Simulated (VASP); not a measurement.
Wanted: the native input for a VASP 6.6.1 run.

* Task: single point
* Functional: PBEsol
* Potentials or basis: VASP PAW PBE potentials, release 64 (Hf_pv, N)
* Cutoff: 520 eV
* k mesh: 18 × 18 × 18
* Occupations: gaussian, width 0.15 eV
* Spin: no spin polarisation
* Dipole correction: no
* Further INCAR settings: ALGO = Normal; EDIFF = 1e-07; NBANDS = 14

The structure of HfN lies in POSCAR:

```
HfN
1.0
    0.0000000000      2.2590000000      2.2590000000
    2.2590000000      0.0000000000      2.2590000000
    2.2590000000      2.2590000000      0.0000000000
Hf N
1 1
Direct
    0.0000000000      0.0000000000      0.0000000000
    0.5313017610      0.5000000000      0.5000000000
```

This cell differs from its parent crystal: all N atoms moved -0.100 Å, as atom 2 towards its neighbour atom 2 (N) at 3.195 Å.

These files were run (other wordings do the same):

INCAR

```
SYSTEM = HfN
  ALGO = Normal
  EDIFF = 1E-7
  ENCUT = 520
  GGA = PS
  ISIF = 2
  ISMEAR = 0
  LASPH = .TRUE.
  LCHARG = .FALSE.
  LREAL = .FALSE.
  LWAVE = .FALSE.
  NBANDS = 14
  NELM = 80
  PREC = Accurate
  SIGMA = 0.15
```

KPOINTS

```
k-points
0
G
  18 18 18
  0 0 0
```

Potentials or basis: VASP PAW PBE potentials, release 64 (Hf_pv, N).

Command:

```sh
$ cat potpaw_PBE.64/Hf_pv/POTCAR potpaw_PBE.64/N/POTCAR > POTCAR
$ mpirun -np 1 vasp_std > vasp.out
```

It gave:

- Pressure: -3.8 GPa
- Largest force: 1.148 eV/Å
- Band gap on the k mesh: zero (an odd number of electrons rules out a gap without spin polarisation)

Caveat: the cell differs from its parent crystal (all N atoms moved -0.100 Å, as atom 2 towards its neighbour atom 2 (N) at 3.195 Å); the cell stands under tension; the PAW data sets were made with another functional, which shifts forces and pressure a little; spin-orbit coupling is left out, which moves the levels of the heavy elements; an odd number of electrons without spin polarisation forces a metal; a magnetic or distorted state may lie lower.

It took 80 s on 1 thread of Intel(R) Xeon(R) 6975P-C (Granite Rapids), on a shared host, peak memory 0.39 GiB.
